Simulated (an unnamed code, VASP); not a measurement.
# Two plane-wave programs on SiO2

```
Si O
1.0
     4.18477    0.00000    0.00000
     0.00000    4.18477    0.00000
     0.00000    0.00000    2.66842
Si O
2 4
Cartesian
  0.0000 0.0000 0.0000
  2.0924 2.0924 1.3342
  1.2810 1.2810 0.0000
  0.8114 3.3733 1.3342
  2.9038 2.9038 0.0000
  3.3733 0.8114 1.3342
```

Alike in both runs: functional r2SCAN; k mesh 6 × 6 × 8; occupations gaussian, width 0.02 eV; no spin polarisation.

The unnamed code relaxed the structure, and its values are those at the end. VASP's run is a single point on that final structure, the one shown.

```csv
,VASP,unnamed code
version,VASP 6.6.1,unnamed code
potentials or method,"VASP PAW PBE potentials, release 64 (Si, O)","scalar-relativistic, plane waves, PAW"
plane-wave cutoff (eV),520,500
valence electrons in the cell,32,32
```

VASP gave:

* gap on the k mesh at the Fermi level (eV): 6.52
* least direct gap on the mesh (eV): 6.52
* pressure (GPa): 0.5
* rms of the force components (eV/Å): 0.011

What did the unnamed code give for the same quantities?

gap on the k mesh at the Fermi level (eV): 6.53; least direct gap on the mesh (eV): 6.53; pressure (GPa): 0.0; rms of the force components (eV/Å): 0.000.

VASP's potentials were made for PBE, not for r2SCAN.

Time and hardware:

- unnamed code: 12 s of wall time on 4 threads of an Intel Xeon Platinum 8259CL (Skylake/Cascade Lake), started by `dft run input.yaml --threads 4 --pin off --max-ram 12288MiB --backend cpu --events-out ev --progress --plain --runs-dir out`.

Each time is that of a single run on a host shared with other jobs, which can slow it. The unnamed code's time covers its whole relaxation, of 6 steps. The unnamed code was a development build.
